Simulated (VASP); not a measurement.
# Os (Fm-3m) in VASP: a series of runs

Runs on Os. Level: LDA. Tasks: relaxation of cell and atoms.

All numbers are computed with VASP 6.6.1; they aren't measurements. Logs are shortened: lines on timing, memory, paths and dates and some standing lists are left out, and cuts for length are marked.

### Step 1. The cell of the first run

Symmetry: Fm-3m, No. 225, cubic system. Conventional cell: a = 3.360 Å, b = 3.360 Å, c = 3.360 Å, α = 90.00°, β = 90.00°, γ = 90.00°. Within 3.1 Å of Os (site symmetry m-3m) lie 12 Os at 2.38 Å.

This isn't the form of Os at room conditions, which is hcp.

### Step 2. Relaxation of cell and atoms, LDA, target pressure 380 GPa, at which the enthalpy is minimised

INCAR

```
ALGO     = Normal         # electronic algorithm
EDIFF    = 1E-7           # SCF threshold, eV
EDIFFG   = -0.005         # ionic threshold
ENCUT    = 600            # plane-wave cutoff, eV
GGA      = CA             # functional
GGA_COMPAT= False        
IBRION   = 2              # ionic algorithm
ISIF     = 3              # what is computed and relaxed
ISMEAR   = -1             # smearing method
LASPH    = True           # aspherical terms in the spheres
LCHARG   = False          # write CHGCAR
LREAL    = False          # projectors in reciprocal space
LWAVE    = False          # write WAVECAR
NELM     = 120            # most SCF steps
NELMIN   = 4            
NSW      = 60             # ionic steps
PREC     = Accurate       # precision mode
PSTRESS  = 3800.0       
SIGMA    = 0.05           # smearing width, eV
```

KPOINTS

```
k-points
0
Gamma
  20 20 20
```

POSCAR

```
Os
1.0
    0.0000000000      1.6799886599      1.6799886599
    1.6799886599      0.0000000000      1.6799886599
    1.6799886599      1.6799886599      0.0000000000
Os
1
Direct
    0.0000000000      0.0000000000      0.0000000000
```

Potentials or basis: VASP PAW LDA potentials, release 64 (Os).

The run is started by

```bash
$ cat potpaw_LDA.64/Os/POTCAR > POTCAR
$ mpirun -np 1 vasp_std > vasp.out
```

OUTCAR:

```text
EDIFF = 1E-7
   EDIFFG = -0.005
   ENCUT = 600
   GGA = CA
   IBRION = 2
   ISIF = 3
   ISMEAR = -1
   LASPH = True
   LREAL = False
   NELM = 120
   NELMIN = 4
   NSW = 60
   PREC = Accurate
   PSTRESS = 3800.0

 ion  position               nearest neighbor table
   1  0.000  0.000  0.000-

  LATTYP: Found a face centered cubic cell.
 ALAT       =     3.3599773198

  Lattice vectors:

 A1 = (   0.0000000000,   1.6799886599,   1.6799886599)
 A2 = (   1.6799886599,   0.0000000000,   1.6799886599)
 A3 = (   1.6799886599,   1.6799886599,   0.0000000000)

Analysis of symmetry for initial positions (statically):
=====================================================================
 Subroutine PRICEL returns:
 Original cell was already a primitive cell.

 Routine SETGRP: Setting up the symmetry group for a
 face centered cubic supercell.

 Subroutine GETGRP returns: Found 48 space group operations
 (whereof 48 operations were pure point group operations)
 out of a pool of 48 trial point group operations.

The static configuration has the point symmetry O_h .

Analysis of symmetry for dynamics (positions and initial velocities):
=====================================================================
 Subroutine PRICEL returns:
 Original cell was already a primitive cell.

 Routine SETGRP: Setting up the symmetry group for a
 face centered cubic supercell.

 Subroutine GETGRP returns: Found 48 space group operations
 (whereof 48 operations were pure point group operations)
 out of a pool of 48 trial point group operations.

The dynamic configuration has the point symmetry O_h .

 Subroutine INISYM returns: Found 48 space group operations
 (whereof 48 operations are pure point group operations),
 and found     1 'primitive' translations

----------------------------------------------------------------------------------------

                                     Primitive cell

  volume of cell :       9.4831

  direct lattice vectors                    reciprocal lattice vectors
     0.000000000  1.679988660  1.679988660    -0.297621057  0.297621057  0.297621057
     1.679988660  0.000000000  1.679988660     0.297621057 -0.297621057  0.297621057
     1.679988660  1.679988660  0.000000000     0.297621057  0.297621057 -0.297621057

  length of vectors
     2.375862747  2.375862747  2.375862747     0.515494791  0.515494791  0.515494791

  position of ions in fractional coordinates (direct lattice)
     0.000000000  0.000000000  0.000000000

[... 81 lines left out ...]
   ISIF   =      3    stress and relaxation
   ISYM   =      2    0-nonsym 1-usesym 2-fastsym
   POTIM  = 0.5000    time-step for ionic-motion
   TEBEG  =    0.0;   TEEND  =   0.0 temperature during run
   PSTRESS= 3800.0 pullay stress
   NELECT =       8.0000    total number of electrons
   NUPDOWN=      -1.0000    fix difference up-down
   EMIN   =  10.00;   EMAX   =-10.00  energy-range for DOS
   EFERMI =   0.00;   METHOD = LEGACY
   ISMEAR =    -1;   SIGMA  =   0.05  broadening in eV -4-tet -1-fermi 0-gaus
   EFERMI_NEDOS =   21; number of points for ismear=-14 and -15
   IALGO  =     38    algorithm
   IMIX   =      4    mixing-type and parameters
     AMIX     =   0.40;   BMIX     =  1.00
     AMIX_MAG =   1.60;   BMIX_MAG =  1.00
  volume/ion in A,a.u.               =       9.48        63.99
  Fermi-wavevector in a.u.,A,eV,Ry     =   1.546875  2.923169 32.556312  2.392821
  Thomas-Fermi vector in A             =   2.652049
   LORBIT       =      0    0 simple, 1 ext, 2 COOP (PROOUT), +10 PAW based schemes
   GGA     = CA    functional components
   LHFCALC =     F    Hartree Fock is set to
   AEXX    =    0.0000 exact exchange contribution
   IVDW    =     0    specifies the selected vdW correction
   LEPSILON=     F    determine dielectric tensor
   LRPA    =     F    only Hartree local field effects (RPA)
 conjugate gradient relaxation of ions
 non-spin polarized calculation
  energy-cutoff  :      600.00
  volume of cell :        9.48
 maximum number of plane-waves:       332
   NGX =  9   NGY =  9   NGZ =  9

--------------------------------------- Ionic step        1  -------------------------------------------

 number of electron       8.0000000 magnetization

 Free energy of the ion-electron system (eV)
  ---------------------------------------------------
  ext. energy  EPLUGINS =         0.00000000
  ---------------------------------------------------
  free energy    TOTEN  =        -8.70817080 eV

  energy without entropy =       -8.70319911  energy(sigma->0) =       -8.70568495

------------------------ aborting loop because EDIFF is reached ----------------------------------------

  FORCE on cell =-STRESS in cart. coord.  units (eV):
  Direction    XX          YY          ZZ          XY          YZ          ZX
  --------------------------------------------------------------------------------------
  -------------------------------------------------------------------------------------
  Total       23.6724209     23.6724209     23.6724209     -0.0000000      0.0000000     -0.0000000
  in kB     3999.4862723   3999.4862723   3999.4862723     -0.0000000      0.0000000     -0.0000000
  external PRESSURE =     199.4862723 kB  Pullay stress =    3800.0000000 kB
[... 98 lines left out ...]
--------------------------------------- Ionic step        4  -------------------------------------------

 number of electron       8.0000000 magnetization

 Free energy of the ion-electron system (eV)
  ---------------------------------------------------
  ext. energy  EPLUGINS =         0.00000000
  ---------------------------------------------------
  free energy    TOTEN  =        -8.95014736 eV

  energy without entropy =       -8.94519159  energy(sigma->0) =       -8.94766948

 E-fermi :  16.2424     XC(G=0): -16.3890

 val. band max:       16.2115837448   @ k =   0.0500   0.0000   0.0000
 cond. band min:      16.2451756611   @ k =  -0.4500   0.4000   0.0000
 fundamental gap:      0.0335919163
 Fermi energy:        16.2423645510

 k-point     1 :       0.0000    0.0000    0.0000
  band No.  band energies     occupation
      1       2.0208      2.00000
      2      10.8880      2.00000
      3      10.8880      2.00000
      4      10.8880      2.00000
      5      16.3044      0.44850
      6      16.3044      0.44850
      7      29.6127      0.00000
      8      37.9899      0.00000
[... 243 lines left out ...]
 k-point    24 :      -0.3500    0.0500    0.0000
  band No.  band energies     occupation
      1       4.8136      2.00000
      2      10.8378      2.00000
      3      11.0355      2.00000
      4      13.6506      2.00000
      5      18.1485      0.00000
      6      19.8932      0.00000
      7      29.2407      0.00000
      8      36.6797      0.00000

 [... further k-points ...]
[... 5 lines left out ...]
  --------------------------------------------------------------------------------------
  -------------------------------------------------------------------------------------
  Total       22.7266416     22.7266416     22.7266416     -0.0000000     -0.0000000     -0.0000000
  in kB     3799.8519044   3799.8519044   3799.8519044     -0.0000000     -0.0000000     -0.0000000
  external PRESSURE =      -0.1480956 kB  Pullay stress =    3800.0000000 kB
[... 20 lines left out ...]
  energy  without entropy=       -8.9451915929  energy(sigma->0) =       -8.94766948

  enthalpy is  TOTEN    =        13.7773800323 eV   P V=       22.7275273955

 reached required accuracy - stopping structural energy minimisation
```

OSZICAR:

```text
N       E                     dE             d eps       ncg     rms          rms(c)
DAV:   1     0.457808258443E+02    0.45781E+02   -0.51188E+03  4136   0.111E+03
DAV:   2    -0.892288806218E+01   -0.54704E+02   -0.52933E+02  4248   0.265E+02
DAV:   3    -0.953864147070E+01   -0.61575E+00   -0.61418E+00  5704   0.286E+01
[... 30 lines left out ...]
DAV:   1    -0.895016232009E+01    0.22751E-01   -0.59434E-04  4384   0.242E-01    0.143E-01
DAV:   2    -0.895015059660E+01    0.11723E-04   -0.10192E-05  4864   0.337E-02    0.690E-02
DAV:   3    -0.895014719131E+01    0.34053E-05   -0.92630E-06  5408   0.305E-02    0.172E-03
DAV:   4    -0.895014735871E+01   -0.16739E-06   -0.26267E-07  4544   0.388E-03    0.422E-04
DAV:   5    -0.895014736320E+01   -0.44888E-08   -0.36651E-09  2152   0.701E-04
   4 F= 0.13777380E+02 E0= 0.13779858E+02  d E =-.613769E-02
```

CONTCAR:

```text
Os
   1.00000000000000
    -0.0000000000000000    1.6858401521721988    1.6858401521721988
     1.6858401521721988    0.0000000000000000    1.6858401521721988
     1.6858401521721988    1.6858401521721988    0.0000000000000000
  Os
     1
Direct
     0.0000000000000000    0.0000000000000000    0.0000000000000000

  0.00000000E+00  0.00000000E+00  0.00000000E+00
```

Run time: 91 s. Hardware: 1 thread of Intel Xeon 8481C, shared host; peak memory 0.15 GiB.

What came out:

* Free energy: -8.9501 eV
* Relaxed volume: 9.58 Å³/atom
* Relaxed cell: a = 2.384 Å, b = 2.384 Å, c = 2.384 Å, α = 60.00°, β = 60.00°, γ = 60.00°
* Space group after relaxing (to 0.1 Å): Fm-3m (No. 225)
* Energy change on relaxing (the run minimises the enthalpy): -242.0 meV/atom
* Ionic steps: 4
* Pressure after relaxing: 380.0 GPa
* Band gap on the k mesh: zero (bands 4 and 5 overlap by 7.38 eV)

The path:
| step | energy change (eV) | largest force (eV/Å) | pressure (GPa) | volume (Å³) |
| --- | --- | --- | --- | --- |
| 1 | 0.0000 | 0.0000 | 399.95 | 9.48 |
| 2 | -2.7918 | 0.0000 | 152.26 | 11.20 |
| 3 | -0.2647 | 0.0000 | 378.10 | 9.59 |
| 4 | -0.2420 | 0.0000 | 379.99 | 9.58 |

Final structure:
```cif
data_structure
_symmetry_space_group_name_H-M 'P 1'
_symmetry_Int_Tables_number 1
_cell_length_a 2.3841
_cell_length_b 2.3841
_cell_length_c 2.3841
_cell_angle_alpha 60.000
_cell_angle_beta 60.000
_cell_angle_gamma 60.000
_cell_volume 9.58
loop_
_atom_site_label
_atom_site_type_symbol
_atom_site_fract_x
_atom_site_fract_y
_atom_site_fract_z
_atom_site_occupancy
Os1 Os 0.00000 0.00000 0.00000 1
```

Levels at points of the mesh, in eV from the Fermi level:
```
           k point  band 1  band 2  band 3  band 4  band 5  band 6  band 7  band 8
(0.00, 0.00, 0.00)  -14.22   -5.35   -5.35   -5.35    0.06    0.06   13.37   21.75
(0.50, 0.00, 0.00)  -11.95   -5.73   -5.73    0.64    4.43    4.43   13.16   15.50
(0.50, 0.50, 0.00)  -12.72  -11.78    4.45    4.59    5.76    5.76   15.44   15.44
```

Caveat: the cell is relaxed towards a set pressure, so the run minimises the enthalpy, not the energy; spin-orbit coupling is left out, which moves the levels of the heavy elements.

### Step 3. Relaxation of cell and atoms, LDA, target pressure 380 GPa, at which the enthalpy is minimised

INCAR

```
PREC = Accurate ; ENCUT = 600
EDIFF = 1E-7 ; ISMEAR = -1
SIGMA = 0.05 ; LREAL = F
LASPH = T ; NELM = 120
ALGO = Normal ; ISIF = 3
LWAVE = F ; LCHARG = F
GGA = CA ; IBRION = 2
NSW = 32 ; EDIFFG = -0.005
PSTRESS = 3800.0 ; GGA_COMPAT = F
NELMIN = 4
```

KPOINTS

```
Automatic mesh
0
Gamma
  20 20 20
```

POSCAR

```
Os
1.0
    0.0000000000      1.6802797794      1.6802797794
    1.6802797794      0.0000000000      1.6802797794
    1.6802797794      1.6802797794      0.0000000000
Os
1
Direct
    0.0000000000      0.0000000000      0.0000000000
```

Potentials or basis: VASP PAW LDA potentials, release 64 (Os).

The run is started by

```bash
$ cat potpaw_LDA.64/Os/POTCAR > POTCAR
$ mpirun -np 1 vasp_std > vasp.out
```

Run time: 33 s. Hardware: 1 thread of Intel Xeon (Emerald Rapids), shared host; peak memory 0.15 GiB.

It converged, with:

```
Free energy                                                : -8.9501 eV
Relaxed volume                                             : 9.58 Å³/atom
Relaxed cell                                               : a = 2.384 Å, b = 2.384 Å, c = 2.384 Å, α = 60.00°, β = 60.00°, γ = 60.00°
Space group after relaxing (to 0.1 Å)                      : Fm-3m (No. 225)
Energy change on relaxing (the run minimises the enthalpy) : -229.7 meV/atom
Ionic steps                                                : 4
Pressure after relaxing                                    : 380.0 GPa
Band gap on the k mesh                                     : zero (bands 4 and 5 overlap by 7.38 eV)
```

The path:
```csv
step,energy change (eV),largest force (eV/Å),pressure (GPa),volume (Å³)
1,0.0000,0.0000,398.94,9.49
2,-2.6967,0.0000,160.67,11.11
3,-0.2502,0.0000,378.28,9.59
4,-0.2297,0.0000,379.99,9.58
```

Final structure:
```
CELL_PARAMETERS angstrom
0.00000 1.68584 1.68584
1.68584 0.00000 1.68584
1.68584 1.68584 0.00000
ATOMIC_POSITIONS crystal
Os 0.00000 0.00000 0.00000
```

Levels at points of the mesh, in eV from the Fermi level:
```tsv
k point	band 1	band 2	band 3	band 4	band 5	band 6	band 7	band 8
(0.00, 0.00, 0.00)	-14.22	-5.35	-5.35	-5.35	0.06	0.06	13.37	21.75
(0.50, 0.00, 0.00)	-11.95	-5.73	-5.73	0.64	4.43	4.43	13.16	15.50
(0.50, 0.50, 0.00)	-12.72	-11.78	4.45	4.59	5.76	5.76	15.44	15.44
```

Caveat: the cell is relaxed towards a set pressure, so the run minimises the enthalpy, not the energy; spin-orbit coupling is left out, which moves the levels of the heavy elements.

### Step 4. Relaxation of cell and atoms, LDA

This run uses another cell than the first one, of 13.70 Å³/atom.

INCAR

```
ALGO = Normal ; EDIFF = 1E-7
EDIFFG = -0.005 ; ENCUT = 600
GGA = CA ; GGA_COMPAT = F
IBRION = 2 ; ISIF = 3
ISMEAR = -1 ; LASPH = T
LCHARG = F ; LREAL = F
LWAVE = F ; NELM = 120
NELMIN = 4 ; NSW = 60
PREC = Accurate ; SIGMA = 0.05
```

KPOINTS

```
k-points
0
Gamma
  18 18 18
```

POSCAR

```
Os
1.0
    0.0000000000      1.8992148187      1.8992148187
    1.8992148187      0.0000000000      1.8992148187
    1.8992148187      1.8992148187      0.0000000000
Os
1
Direct
    0.0000000000      0.0000000000      0.0000000000
```

Potentials or basis: VASP PAW LDA potentials, release 64 (Os).

The run is started by

```bash
$ cat potpaw_LDA.64/Os/POTCAR > POTCAR
$ mpirun -np 1 vasp_std > vasp.out
```

OUTCAR:

```text
EDIFF = 1E-7
   EDIFFG = -0.005
   ENCUT = 600
   GGA = CA
   IBRION = 2
   ISIF = 3
   ISMEAR = -1
   LASPH = T
   LREAL = F
   NELM = 120
   NELMIN = 4
   NSW = 60
   PREC = Accurate

 ion  position               nearest neighbor table
   1  0.000  0.000  0.000-

  LATTYP: Found a face centered cubic cell.
 ALAT       =     3.7984296374

  Lattice vectors:

 A1 = (   0.0000000000,   1.8992148187,   1.8992148187)
 A2 = (   1.8992148187,   0.0000000000,   1.8992148187)
 A3 = (   1.8992148187,   1.8992148187,   0.0000000000)

Analysis of symmetry for initial positions (statically):
=====================================================================
 Subroutine PRICEL returns:
 Original cell was already a primitive cell.

 Routine SETGRP: Setting up the symmetry group for a
[... 244 lines left out ...]

  energy without entropy =      -12.51173164  energy(sigma->0) =      -12.51499157

 E-fermi :   9.4626     XC(G=0): -14.2623

 val. band max:        9.4478212945   @ k =  -0.4444   0.4444   0.0556
 cond. band min:       9.4671046584   @ k =  -0.2778   0.2222   0.0000
 fundamental gap:      0.0192833639
 Fermi energy:         9.4626337876

 k-point     1 :       0.0000    0.0000    0.0000
  band No.  band energies     occupation
      1      -1.3837      2.00000
      2       6.4136      2.00000
      3       6.4136      2.00000
      4       6.4136      2.00000
      5       9.5443      0.32660
      6       9.5443      0.32660
      7      23.8185      0.00000
      8      29.6778      0.00000
[... 243 lines left out ...]
 k-point    24 :      -0.2222    0.0556    0.0000
  band No.  band energies     occupation
      1       0.9514      2.00000
      2       5.6068      2.00000
      3       6.9090      2.00000
      4       7.0218      2.00000
      5       9.1559      1.99568
      6      10.1784      0.00000
      7      24.1905      0.00000
      8      27.4510      0.00000

 [... further k-points ...]
[... 5 lines left out ...]
  --------------------------------------------------------------------------------------
  -------------------------------------------------------------------------------------
  Total       -0.0030518     -0.0030518     -0.0030518     -0.0000000      0.0000000     -0.0000000
  in kB       -0.3547474     -0.3547474     -0.3547474     -0.0000000      0.0000000     -0.0000000
  external PRESSURE =      -0.3547474 kB  Pullay stress =       0.0000000 kB
[... 16 lines left out ...]
  FREE ENERGIE OF THE ION-ELECTRON SYSTEM (eV)
  ---------------------------------------------------
  free  energy   TOTEN  =       -12.5182514946 eV

  energy  without entropy=      -12.5117316424  energy(sigma->0) =      -12.51499157

 reached required accuracy - stopping structural energy minimisation
```

OSZICAR:

```text
N       E                     dE             d eps       ncg     rms          rms(c)
DAV:   1     0.360080134781E+02    0.36008E+02   -0.47510E+03  3152   0.105E+03
DAV:   2    -0.123931065874E+02   -0.48401E+02   -0.46914E+02  3248   0.235E+02
[... 21 lines left out ...]
DAV:   1    -0.125384845503E+02   -0.33903E-01   -0.61282E-01  3552   0.713E+00    0.266E+00
DAV:   2    -0.125214113203E+02    0.17073E-01   -0.27713E-02  3864   0.165E+00    0.901E-01
DAV:   3    -0.125181521749E+02    0.32591E-02   -0.12122E-02  4064   0.105E+00    0.877E-02
DAV:   4    -0.125182225862E+02   -0.70411E-04   -0.10801E-04  3568   0.802E-02    0.373E-02
DAV:   5    -0.125182502546E+02   -0.27668E-04   -0.43291E-05  4072   0.471E-02    0.595E-03
DAV:   6    -0.125182514972E+02   -0.12426E-05   -0.10616E-06  4040   0.124E-02    0.112E-03
DAV:   7    -0.125182514946E+02    0.26413E-08   -0.61429E-09  2208   0.810E-04
   3 F= -.12518251E+02 E0= -.12514992E+02  d E =-.671333E-03
```

CONTCAR:

```text
Os
   1.00000000000000
    -0.0000000000000000    1.9029972372763886    1.9029972372763886
     1.9029972372763886    0.0000000000000000    1.9029972372763886
     1.9029972372763886    1.9029972372763886   -0.0000000000000000
  Os
     1
Direct
     0.0000000000000000    0.0000000000000000    0.0000000000000000

  0.00000000E+00  0.00000000E+00  0.00000000E+00
```

It took 34 s on 1 thread of Intel Xeon 8481C, shared host; peak memory 0.16 GiB.

Results:

```
Free energy                           : -12.5183 eV
Relaxed volume                        : 13.78 Å³/atom
Relaxed cell                          : a = 2.691 Å, b = 2.691 Å, c = 2.691 Å, α = 60.00°, β = 60.00°, γ = 60.00°
Space group after relaxing (to 0.1 Å) : Fm-3m (No. 225)
Energy gained by relaxing             : 0.7 meV/atom
Ionic steps                           : 3
Pressure after relaxing               : 0.0 GPa
Band gap on the k mesh                : zero (bands 4 and 5 overlap by 3.95 eV)
```

The path:
| step | energy change (eV) | largest force (eV/Å) | pressure (GPa) | volume (Å³) |
| --- | --- | --- | --- | --- |
| 1 | 0.0000 | 0.0000 | 2.67 | 13.70 |
| 2 | 0.0130 | 0.0000 | -11.31 | 14.16 |
| 3 | -0.0007 | 0.0000 | -0.04 | 13.78 |

Final structure:
```
Os
1.0
     0.00000    1.90300    1.90300
     1.90300    0.00000    1.90300
     1.90300    1.90300    0.00000
Os
1
Direct
  0.00000 0.00000 0.00000
```

Caveat: spin-orbit coupling is left out, which moves the levels of the heavy elements.

The gap in the log of VASP goes by the Fermi energy; the results here count the filled bands.